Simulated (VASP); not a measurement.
# HfB2 (P6/mmm) in VASP: notebook

The runs below take HfB2 through single point, with r2SCAN.

All numbers are computed with VASP 6.6.1; they aren't measurements. Logs are shortened: lines on timing, memory, paths and dates and some standing lists are left out, and cuts for length are marked.

### Step 1. The cell of the first run

Symmetry: P6/mmm, No. 191, hexagonal system. The conventional cell has a = 3.137 Å, b = 3.137 Å, c = 3.470 Å, α = 90.00°, β = 90.00°, γ = 120.00°. Hf (site symmetry 6/mmm) has 12 B at 2.51 Å and 6 Hf at 3.14 Å within 3.3 Å. B (site symmetry -6m2) has 3 B at 1.81 Å within 2.4 Å.

### Step 2. Single point, r2SCAN

File POSCAR:

```
HfB2
1.0
    3.1372543761      0.0000000000      0.0000000000
   -1.5686271880      2.7169419878      0.0000000000
    0.0000000000      0.0000000000      3.4696778365
Hf B
1 2
Direct
    0.0000000000      0.0000000000      0.0000000000
    0.3333333333      0.6666666667      0.5000000000
    0.6666666667      0.3333333333      0.5000000000
```

File INCAR.step1:

```
  PREC = Accurate
  ENCUT = 520
  ISMEAR = 0
  SIGMA = 0.05
  LREAL = F
  LASPH = T
  NELM = 60
  NBANDS = 15
  GGA = PE
  ALGO = Normal
  EDIFF = 1E-4
  LWAVE = T
  LCHARG = F
```

File INCAR.step2:

```
  PREC = Accurate
  ENCUT = 520
  EDIFF = 1E-6
  ISMEAR = 0
  SIGMA = 0.05
  LREAL = F
  LASPH = T
  NELM = 60
  ALGO = Normal
  ISIF = 2
  LWAVE = F
  LCHARG = T
  METAGGA = R2SCAN
  LMIXTAU = T
  LELF = T
  LVHAR = T
  NBANDS = 15
  ISTART = 1
```

File KPOINTS:

```
Automatic mesh
0
Gamma
  8 8 8
```

Potentials or basis: VASP PAW PBE potentials, release 64 (Hf_pv, B).

The run is started by

```console
> cat potpaw_PBE.64/Hf_pv/POTCAR potpaw_PBE.64/B/POTCAR > POTCAR
> cp INCAR.step1 INCAR
> mpirun -np 1 vasp_std > vasp.out
> cp INCAR.step2 INCAR
> mpirun -np 1 vasp_std > vasp.out
```

OUTCAR:

```text
PREC = Accurate
   ENCUT = 520
   EDIFF = 1E-6
   ISMEAR = 0
   LREAL = F
   LASPH = T
   NELM = 60
   ISIF = 2
   METAGGA = R2SCAN
   ISTART = 1

 ion  position               nearest neighbor table
   1  0.000  0.000  0.000-   2 2.51   3 2.51   2 2.51   3 2.51   2 2.51   2 2.51   3 2.51   3 2.51
                             3 2.51   3 2.51   2 2.51   2 2.51
   2  0.333  0.667  0.500-   3 1.81   3 1.81   3 1.81   1 2.51   1 2.51   1 2.51   1 2.51   1 2.51
                             1 2.51
   3  0.667  0.333  0.500-   2 1.81   2 1.81   2 1.81   1 2.51   1 2.51   1 2.51   1 2.51   1 2.51
                             1 2.51

  LATTYP: Found a hexagonal cell.
 ALAT       =     3.1372543761
 C/A-ratio  =     1.1059599958

  Lattice vectors:

 A1 = (   3.1372543761,   0.0000000000,   0.0000000000)
 A2 = (  -1.5686271880,   2.7169419878,   0.0000000000)
 A3 = (   0.0000000000,   0.0000000000,   3.4696778365)

Analysis of symmetry for initial positions (statically):
=====================================================================
 Subroutine PRICEL returns:
 Original cell was already a primitive cell.

 Routine SETGRP: Setting up the symmetry group for a
 hexagonal supercell.

 Subroutine GETGRP returns: Found 24 space group operations
 (whereof 24 operations were pure point group operations)
 out of a pool of 24 trial point group operations.

The static configuration has the point symmetry D_6h.

Analysis of symmetry for dynamics (positions and initial velocities):
=====================================================================
 Subroutine PRICEL returns:
 Original cell was already a primitive cell.

 Routine SETGRP: Setting up the symmetry group for a
 hexagonal supercell.

 Subroutine GETGRP returns: Found 24 space group operations
 (whereof 24 operations were pure point group operations)
 out of a pool of 24 trial point group operations.

The dynamic configuration has the point symmetry D_6h.

 Subroutine INISYM returns: Found 24 space group operations
 (whereof 24 operations are pure point group operations),
 and found     1 'primitive' translations

----------------------------------------------------------------------------------------

                                     Primitive cell

  volume of cell :      29.5746

  direct lattice vectors                    reciprocal lattice vectors
     3.137254376  0.000000000  0.000000000     0.318750053  0.184030429  0.000000000
    -1.568627188  2.716941988  0.000000000     0.000000000  0.368060858  0.000000000
     0.000000000  0.000000000  3.469677836     0.000000000  0.000000000  0.288211196

  length of vectors
     3.137254376  3.137254376  3.469677836     0.368060858  0.368060858  0.288211196

  position of ions in fractional coordinates (direct lattice)
     0.000000000  0.000000000  0.000000000
     0.333333333  0.666666667  0.500000000
     0.666666667  0.333333333  0.500000000

  ion indices of the primitive-cell ions
   primitive index   ion index
                 1           1
                 2           2
                 3           3

----------------------------------------------------------------------------------------

 KPOINTS: Automatic mesh

Automatic generation of k-mesh.
 Grid dimensions read from file:
 generate k-points for:    8    8    8

 Generating k-lattice:

  Cartesian coordinates                     Fractional coordinates (reciprocal lattice)
     0.039843757  0.023003804  0.000000000     0.125000000  0.000000000  0.000000000
     0.000000000  0.046007607  0.000000000     0.000000000  0.125000000  0.000000000
     0.000000000  0.000000000  0.036026400     0.000000000  0.000000000  0.125000000

  Length of vectors
     0.046007607  0.046007607  0.036026400

  Shift w.r.t. Gamma in fractional coordinates (k-lattice)
     0.000000000  0.000000000  0.000000000

 Subroutine IBZKPT returns following result:
 ===========================================

 Found     50 irreducible k-points:

 Following reciprocal coordinates:
            Coordinates               Weight
  0.000000  0.000000  0.000000      1.000000
  0.125000  0.000000  0.000000      6.000000
  0.250000  0.000000  0.000000      6.000000
  0.375000  0.000000  0.000000      6.000000
  0.500000  0.000000  0.000000      3.000000
  0.125000  0.125000  0.000000      6.000000
[... 16 lines left out ...]
  0.250000  0.000000  0.250000     12.000000
  0.375000  0.000000  0.250000     12.000000
 [... further k-points ...]
   k-points           NKPTS =     50   k-points in BZ     NKDIM =     50   number of bands    NBANDS=     15
   number of dos      NEDOS =    301   number of ions     NIONS =      3
   total plane-waves  NPLWV =  16128
   dimension x,y,z NGX =    24 NGY =   24 NGZ =   28
   dimension x,y,z NGXF=    48 NGYF=   48 NGZF=   56
   ions per type =               1   2
   NGX,Y,Z   is equivalent  to a cutoff of  12.72, 12.72, 13.42 a.u.
   NGXF,Y,Z  is equivalent  to a cutoff of  25.44, 25.44, 26.83 a.u.
 SYSTEM =  unknown system
   PREC   = accura    normal or accurate (medium, high low for compatibility)
   ISTART =      1    job   : 0-new  1-cont  2-samecut
   ICHARG =      0    charge: 1-file 2-atom 10-const
   ISPIN  =      1    spin polarized calculation?
   LNONCOLLINEAR =      F non collinear calculations
   LSORBIT =      F    spin-orbit coupling
   LASPH  =      T    aspherical Exc in radial PAW
   ENCUT  =  520.0 eV  38.22 Ry    6.18 a.u.   5.83  5.83  6.45*2*pi/ulx,y,z
   NELM   =     60;   NELMIN=  2; NELMDL=  0     # of ELM steps
   EDIFF  = 0.1E-05   stopping-criterion for ELM
   LREAL  =      F    real-space projection
   EDIFFG = 0.1E-04   stopping-criterion for IOM
   NSW    =      0    number of steps for IOM
   IBRION =     -1    ionic relax: 0-MD 1-quasi-New 2-CG
   NFREE  =      0    steps in history (QN), initial steepest desc. (CG)
   ISIF   =      2    stress and relaxation
   ISYM   =      2    0-nonsym 1-usesym 2-fastsym
   POTIM  = 0.5000    time-step for ionic-motion
   TEBEG  =    0.0;   TEEND  =   0.0 temperature during run
   PSTRESS=    0.0 pullay stress
   NELECT =      16.0000    total number of electrons
   NUPDOWN=      -1.0000    fix difference up-down
   EMIN   =  10.00;   EMAX   =-10.00  energy-range for DOS
   EFERMI =   0.00;   METHOD = LEGACY
   ISMEAR =     0;   SIGMA  =   0.05  broadening in eV -4-tet -1-fermi 0-gaus
   EFERMI_NEDOS =   21; number of points for ismear=-14 and -15
   IALGO  =     38    algorithm
   IMIX   =      4    mixing-type and parameters
     AMIX     =   0.40;   BMIX     =  1.00
     AMIX_MAG =   1.60;   BMIX_MAG =  1.00
  volume/ion in A,a.u.               =       9.86        66.53
  Fermi-wavevector in a.u.,A,eV,Ry     =   1.333957  2.520813 24.210758  1.779441
  Thomas-Fermi vector in A             =   2.462775
   LORBIT       =      0    0 simple, 1 ext, 2 COOP (PROOUT), +10 PAW based schemes
   METAGGA = R2SCAN    functional components
   LHFCALC =     F    Hartree Fock is set to
   AEXX    =    0.0000 exact exchange contribution
   IVDW    =     0    specifies the selected vdW correction
   LEPSILON=     F    determine dielectric tensor
   LRPA    =     F    only Hartree local field effects (RPA)
 non-spin polarized calculation
 Gauss-broadening in eV      SIGMA  =   0.05
  energy-cutoff  :      520.00
  volume of cell :       29.57
 maximum number of plane-waves:       808
 NGX is ok and might be reduce to    24
   NGX = 11   NGY = 11   NGZ = 13

 number of electron      15.9999998 magnetization

 Free energy of the ion-electron system (eV)
  ---------------------------------------------------
  ext. energy  EPLUGINS =         0.00000000
  ---------------------------------------------------
  free energy    TOTEN  =       -63.08361747 eV

  energy without entropy =      -63.08297032  energy(sigma->0) =      -63.08329389

 E-fermi :   7.7776     XC(G=0): -13.5740

 val. band max:        7.6424926401   @ k =   0.1250   0.0000   0.3750
 cond. band min:       7.7850760110   @ k =   0.1250   0.1250   0.2500
 fundamental gap:      0.1425833709
 Fermi energy:         7.7776422239

 k-point     1 :       0.0000    0.0000    0.0000
  band No.  band energies     occupation
      1     -24.1024      2.00000
      2     -23.5790      2.00000
      3     -23.5790      2.00000
      4      -6.9539      2.00000
      5       4.6493      2.00000
      6       4.6735      2.00000
      7       4.6735      2.00000
      8       4.6936      2.00000
      9      12.0103      0.00000
     10      12.0103      0.00000
     11      12.7444      0.00000
     12      12.7444      0.00000
     13      12.8555      0.00000
     14      12.9213      0.00000
     15      12.9213      0.00000

 k-point     2 :       0.1250    0.0000    0.0000
  band No.  band energies     occupation
      1     -24.0819      2.00000
      2     -23.7028      2.00000
      3     -23.6061      2.00000
      4      -6.6016      2.00000
      5       3.6943      2.00000
      6       4.4281      2.00000
      7       4.6303      2.00000
      8       4.9754      2.00000
      9      10.8582      0.00000
     10      11.7259      0.00000
     11      11.7714      0.00000
     12      12.3339      0.00000
     13      13.9024      0.00000
     14      14.3707      0.00000
     15      14.9914      0.00000
[... 365 lines left out ...]
      3     -23.6575      2.00000
      4      -4.9371      2.00000
      5       1.4040      2.00000
      6       2.7366      2.00000
      7       4.0513      2.00000
      8       6.0461      2.00000
      9       9.3076      0.00000
     10      10.2581      0.00000
     11      13.2540      0.00000
     12      13.5072      0.00000
     13      13.8178      0.00000
     14      16.7392      0.00000
     15      17.7826      0.00000

 k-point    24 :       0.3750    0.0000    0.2500
  band No.  band energies     occupation
      1     -24.2412      2.00000
      2     -24.1090      2.00000
      3     -23.7198      2.00000
      4      -3.8170      2.00000
      5      -0.4114      2.00000
      6       3.3821      2.00000
      7       3.4559      2.00000
      8       4.9167      2.00000
      9       9.4737      0.00000
     10      11.7840      0.00000
     11      13.1958      0.00000
     12      14.0066      0.00000
     13      15.1199      0.00000
     14      16.8680      0.00000
     15      19.9269      0.00000

 [... further k-points ...]

------------------------ aborting loop because EDIFF is reached ----------------------------------------

  FORCE on cell =-STRESS in cart. coord.  units (eV):
  Direction    XX          YY          ZZ          XY          YZ          ZX
  --------------------------------------------------------------------------------------
  -------------------------------------------------------------------------------------
  Total       -0.0250689     -0.0250689     -0.0060390     -0.0000000      0.0000000      0.0000000
  in kB       -1.3580831     -1.3580831     -0.3271547     -0.0000000      0.0000000      0.0000000
  external PRESSURE =      -1.0144403 kB  Pullay stress =       0.0000000 kB

 VOLUME and BASIS-vectors are now :
 -----------------------------------------------------------------------------
  energy-cutoff  :      520.00
  volume of cell :       29.57
      direct lattice vectors                 reciprocal lattice vectors
     3.137254376  0.000000000  0.000000000     0.318750053  0.184030429  0.000000000
    -1.568627188  2.716941988  0.000000000     0.000000000  0.368060858  0.000000000
     0.000000000  0.000000000  3.469677836     0.000000000  0.000000000  0.288211196

 POSITION                                       TOTAL-FORCE (eV/Angst)
 -----------------------------------------------------------------------------------
      0.00000      0.00000      0.00000        -0.000000      0.000000     -0.000000
     -0.00000      1.81129      1.73484         0.000000      0.000000      0.000000
      1.56863      0.90565      1.73484        -0.000000      0.000000     -0.000000
 -----------------------------------------------------------------------------------
    total drift:                               -0.000000      0.000000      0.000000

  FREE ENERGIE OF THE ION-ELECTRON SYSTEM (eV)
  ---------------------------------------------------
  free  energy   TOTEN  =       -63.0836174657 eV

  energy  without entropy=      -63.0829703160  energy(sigma->0) =      -63.08329389
```

It took 50 s on 1 thread of Intel Xeon Platinum 8488C (Sapphire Rapids), shared host; peak memory 0.16 GiB.

Results:

```
Free energy            : -63.0836 eV
Pressure               : -0.1 GPa
Band gap on the k mesh : zero (band 8 reaches 8.35 eV, above the bottom of band 9 at 7.79 eV)
```

Caveat: the PAW data sets were made with another functional, which shifts forces and pressure a little; spin-orbit coupling is left out, which moves the levels of the heavy elements.

### Step 3. Single point, r2SCAN

File POSCAR:

```
HfB2
1.0
    3.1392490464      0.0000000000      0.0000000000
   -1.5696245232      2.7186694230      0.0000000000
    0.0000000000      0.0000000000      3.4718838621
Hf B
1 2
Direct
    0.0000000000      0.0000000000      0.0000000000
    0.3333333333      0.6666666667      0.5000000000
    0.6666666667      0.3333333333      0.5000000000
```

File INCAR.step1:

```
SYSTEM = HfB2
PREC = Accurate
ENCUT = 520
ISMEAR = 0
SIGMA = 0.05
LREAL = .False.
LASPH = .True.
NELM = 100
NBANDS = 15
GGA = PE
ALGO = Normal
EDIFF = 1E-4
LWAVE = .True.
LCHARG = .False.
```

File INCAR.step2:

```
SYSTEM = HfB2
PREC = Accurate
ENCUT = 520
EDIFF = 1E-7
ISMEAR = 0
SIGMA = 0.05
LREAL = .False.
LASPH = .True.
NELM = 100
ALGO = Normal
ISIF = 2
LWAVE = .False.
LCHARG = .True.
METAGGA = R2SCAN
LMIXTAU = .True.
LELF = .True.
LVHAR = .True.
NBANDS = 15
ISTART = 1
```

File KPOINTS:

```
Automatic mesh
0
Gamma
  8 8 8
  0 0 0
```

Potentials or basis: VASP PAW PBE potentials, release 64 (Hf_pv, B).

The run is started by

```console
> cat potpaw_PBE.64/Hf_pv/POTCAR potpaw_PBE.64/B/POTCAR > POTCAR
> cp INCAR.step1 INCAR
> mpirun -np 1 vasp_std > vasp.out
> cp INCAR.step2 INCAR
> mpirun -np 1 vasp_std > vasp.out
```

Run time: 59 s. Hardware: 1 thread of Intel Xeon Platinum 8488C (Sapphire Rapids), shared host; peak memory 0.16 GiB.

It converged, with:

```yaml
Free_energy: -63.0835 eV
Pressure: -0.6 GPa
Band_gap_on_the_k_mesh: zero (band 8 reaches 8.34 eV, above the bottom of band 9 at 7.77 eV)
```

Stress tensor (GPa, compression positive):
```
-0.65  0.00  0.00
 0.00 -0.65  0.00
 0.00  0.00 -0.49
```

Levels at points of the mesh, in eV from the Fermi level:
```tsv
k point	band 6	band 7	band 8	band 9	band 10	band 11
(0.00, 0.00, 0.00)	-3.10	-3.10	-3.08	4.22	4.22	4.96
(0.50, 0.00, 0.00)	-4.39	-3.73	-3.01	2.16	2.85	5.87
(0.00, 0.00, 0.50)	-1.31	-1.31	0.29	0.29	1.07	1.07
(0.50, 0.00, 0.50)	-5.31	-5.00	-3.05	4.08	4.45	6.48
```

Caveat: the PAW data sets were made with another functional, which shifts forces and pressure a little; spin-orbit coupling is left out, which moves the levels of the heavy elements.

### Step 4. Single point, r2SCAN (volume scaled by 1.02)

File POSCAR:

```
HfB2
1.0
    3.1579875939      0.0000000000      0.0000000000
   -1.5789937969      2.7348974812      0.0000000000
    0.0000000000      0.0000000000      3.4994199536
Hf B
1 2
Direct
    0.0000000000      0.0000000000      0.0000000000
    0.3333333333      0.6666666667      0.5000000000
    0.6666666667      0.3333333333      0.5000000000
```

File INCAR.step1:

```
SYSTEM = HfB2
ALGO = Normal ; EDIFF = 1E-4
ENCUT = 520 ; GGA = PE
ISMEAR = 0 ; LASPH = .TRUE.
LCHARG = .FALSE. ; LREAL = .FALSE.
LWAVE = .TRUE. ; NBANDS = 15
NELM = 60 ; PREC = Accurate
SIGMA = 0.05
```

File INCAR.step2:

```
SYSTEM = HfB2
ALGO = Normal ; EDIFF = 1E-6
ENCUT = 520 ; ISIF = 2
ISMEAR = 0 ; ISTART = 1
LASPH = .TRUE. ; LCHARG = .FALSE.
LMIXTAU = .TRUE. ; LREAL = .FALSE.
LWAVE = .FALSE. ; METAGGA = R2SCAN
NBANDS = 15 ; NELM = 60
PREC = Accurate ; SIGMA = 0.05
```

File KPOINTS:

```
k-points
0
G
  8 8 8
  0 0 0
```

The run is started by

```console
> cat potpaw_PBE.64/Hf_pv/POTCAR potpaw_PBE.64/B/POTCAR > POTCAR
> cp INCAR.step1 INCAR
> mpirun -np 1 vasp_std > vasp.out
> cp INCAR.step2 INCAR
> mpirun -np 1 vasp_std > vasp.out
```

Wall time 49 s (1 thread of Intel Xeon Platinum 8488C (Sapphire Rapids), shared host); peak memory 0.16 GiB.

Results (log left out):

```yaml
Free_energy: -63.0726 eV
Pressure: -5.5 GPa
Band_gap_on_the_k_mesh: zero (band 8 reaches 8.19 eV, above the bottom of band 9 at 7.62 eV)
```

Levels at points of the mesh, in eV from the Fermi level:
| k point | band 6 | band 7 | band 8 | band 9 | band 10 | band 11 |
| --- | --- | --- | --- | --- | --- | --- |
| (0.00, 0.00, 0.00) | -3.08 | -3.04 | -3.04 | 4.12 | 4.12 | 4.83 |
| (0.50, 0.00, 0.00) | -4.33 | -3.70 | -2.95 | 2.11 | 2.79 | 5.70 |
| (0.00, 0.00, 0.50) | -1.30 | -1.30 | 0.31 | 0.31 | 1.05 | 1.05 |
| (0.50, 0.00, 0.50) | -5.22 | -4.93 | -3.08 | 3.98 | 4.30 | 6.33 |

Caveat: the PAW data sets were made with another functional, which shifts forces and pressure a little; spin-orbit coupling is left out, which moves the levels of the heavy elements.

### Step 5. Overview

| cell | gap on the mesh (eV) | pressure (GPa) |
| --- | --- | --- |
| a = 3.137, b = 3.137, c = 3.470 Å, angles 90.0, 90.0, 120.0°, 3 atoms | none | -0.1 |
| a = 3.139, b = 3.139, c = 3.472 Å, angles 90.0, 90.0, 120.0°, 3 atoms | none | -0.6 |
| a = 3.158, b = 3.158, c = 3.499 Å, angles 90.0, 90.0, 120.0°, 3 atoms | none | -5.5 |

Alike in all rows: task single point; level r2SCAN; potentials or basis VASP PAW PBE potentials, release 64 (Hf_pv, B); no spin polarisation; k mesh 8 × 8 × 8; cutoff (eV) 520; smearing gaussian 0.05 eV.

Caveats: the PAW data sets were made with another functional, which shifts forces and pressure a little; spin-orbit coupling is left out, which moves the levels of the heavy elements.

Total energies depend on the potentials used, so only differences within one code and one set of settings carry meaning.
